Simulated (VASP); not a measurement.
Fe: single point with PBE

Crystal: Fe.

```xyz
1
Lattice="0.0000 1.9417 1.9651 1.4984 0.0000 1.9651 1.4984 1.9417 0.0000" Properties=species:S:1:pos:R:3 pbc="T T T"
Fe    0.0000    0.0000    0.0000
```

```
Program             : VASP 6.6.1
Task                : single point
Functional          : PBE
Potentials or basis : VASP PAW PBE potentials, release 64 (Fe_sv)
Cutoff              : 690 eV
k mesh              : 13 × 13 × 13
Occupations         : gaussian, width 0.014 eV
Spin                : collinear spin, ferromagnetic start
Starting moments    : [3.0] μB
```

The pressure is -2.9 GPa and the net moment is 2.17 μB per cell. The site moments are Fe +2.18 μB and the valence electrons inside the program's atomic spheres are Fe 13.74.

Stress tensor (GPa, compression positive):
```
-8.39  0.00  0.00
 0.00  0.18  0.00
 0.00  0.00 -0.61
```

Levels at points of the mesh, in eV from the Fermi level:
Spin up:
```csv
k point,band 6,band 7,band 8,band 9,band 10,band 11,band 12,band 13
"(0.00, 0.00, 0.00)",-2.45,-2.36,-2.03,-1.34,-0.96,23.29,24.78,25.03
```
Spin down:
```tsv
k point	band 4	band 5	band 6	band 7	band 8	band 9	band 10	band 11
(0.00, 0.00, 0.00)	-51.32	-8.34	-0.66	-0.50	0.00	1.29	1.90	23.02
```

It took 2.8 min on 1 thread of Intel(R) Xeon(R) Platinum 8375C CPU @ 2.90GHz (Ice Lake), on a shared host, peak memory 0.26 GiB.

Caveat: the stress differs along the axes, from -8 to 0 GPa.
